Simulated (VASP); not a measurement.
## C: single point with r2SCAN

Crystal: C.

```
C
1.0
     2.50984    0.00000    0.00000
    -1.25492    2.17359    0.00000
     0.00000    0.00000    8.28025
C
8
Direct
  0.00000 0.00000 0.00081
  0.33333 0.66667 0.24925
  0.00000 0.00000 0.50081
  0.66667 0.33333 0.74925
  0.00000 0.00000 0.18669
  0.33333 0.66667 0.43825
  0.00000 0.00000 0.68669
  0.66667 0.33333 0.93825
```

| Property | Result |
| --- | --- |
| Program | VASP 6.6.1 |
| Task | single point |
| Functional | r2SCAN |
| Potentials or basis | VASP PAW PBE potentials, release 64 (C) |
| Cutoff | 520 eV |
| k mesh | 12 × 12 × 4 |
| Occupations | fermi-dirac, width 0.02 eV |
| Spin | no spin polarisation |
| Dipole correction | no |
| Further INCAR settings | ALGO = Normal; EDIFF = 1e-06; NBANDS = 26 |

The pressure is 1.1 GPa and the largest force is 0.007 eV/Å. The band gap on the k mesh is 4.78 eV (least direct gap 5.55 eV).

Forces in eV/Å, atoms in the order of the input:
```
C    0.000  0.000  0.001
C    0.000  0.000  0.007
C    0.000  0.000  0.001
C    0.000  0.000  0.007
C    0.000  0.000 -0.001
C    0.000  0.000 -0.007
C    0.000  0.000 -0.001
C    0.000  0.000 -0.007
```

Levels at points of the mesh, in eV from the valence-band top:
```csv
k point,band 14,band 15,band 16,band 17,band 18,band 19
"(0.00, 0.00, 0.00)",-0.23,0.00,0.00,5.55,5.55,5.72
"(0.50, 0.00, 0.00)",-4.99,-3.90,-3.16,4.85,5.85,6.32
"(0.00, 0.00, 0.50)",-0.70,-0.70,-0.70,6.37,6.37,6.37
"(0.50, 0.00, 0.50)",-5.02,-3.90,-3.90,5.21,5.21,7.37
```

Run time: 2.8 min on 1 thread of Intel(R) Xeon(R) Platinum 8259CL CPU @ 2.50GHz (Skylake/Cascade Lake), on a shared host, peak memory 0.19 GiB.

Caveat: the PAW data sets were made with another functional, which shifts forces and pressure a little. A k mesh can miss the band edges.
